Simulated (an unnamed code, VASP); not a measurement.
# One calculation of Cd, two programs

```
Cd
1.0
     2.97907    0.00000    0.00000
    -1.48954    2.57995    0.00000
     0.00000    0.00000   27.38740
Cd
5
Direct
  0.00000 0.00000 0.29896
  0.33333 0.66667 0.40060
  0.00000 0.00000 0.50000
  0.33333 0.66667 0.59940
  0.00000 0.00000 0.70104
```

Alike in both runs: functional r2SCAN; k mesh 16 × 16 × 1; occupations fermi-dirac, width 0.1 eV; no spin polarisation.

The unnamed code relaxed the structure, and its values are those at the end. VASP's run is a single point on that final structure, the one shown.

```csv
,VASP,unnamed code
version,VASP 6.6.1,unnamed code
potentials or method,"VASP PAW PBE potentials, release 64 (Cd)","PAW with the unnamed code's default frozen-core files, scalar-relativistic"
plane-wave cutoff (eV),520,500
valence electrons in the cell,60,100
```

```tsv
	VASP	unnamed code	unnamed code less VASP
rms of the force components (eV/Å)	0.006	0.002	-0.0039
```

VASP's potentials were made for PBE, not for r2SCAN. VASP's potentials hold 60 valence electrons a cell and the unnamed code's 100, so a difference there can come from the potentials and not from the codes. The unnamed code's warnings: stress scf threshold loose.

Time and hardware:

- unnamed code: 165 s of wall time on 2 threads of an Arm Neoverse V2, started by `dft run input.yaml --threads 2 --pin off --max-ram 4096MiB --backend cpu --events-out ev --progress --plain --runs-dir out`.

Each run was timed once on a shared host, so it is rough. The unnamed code's time covers its whole relaxation, of 5 steps. The unnamed code was a development build. These times show the scale of the cost.
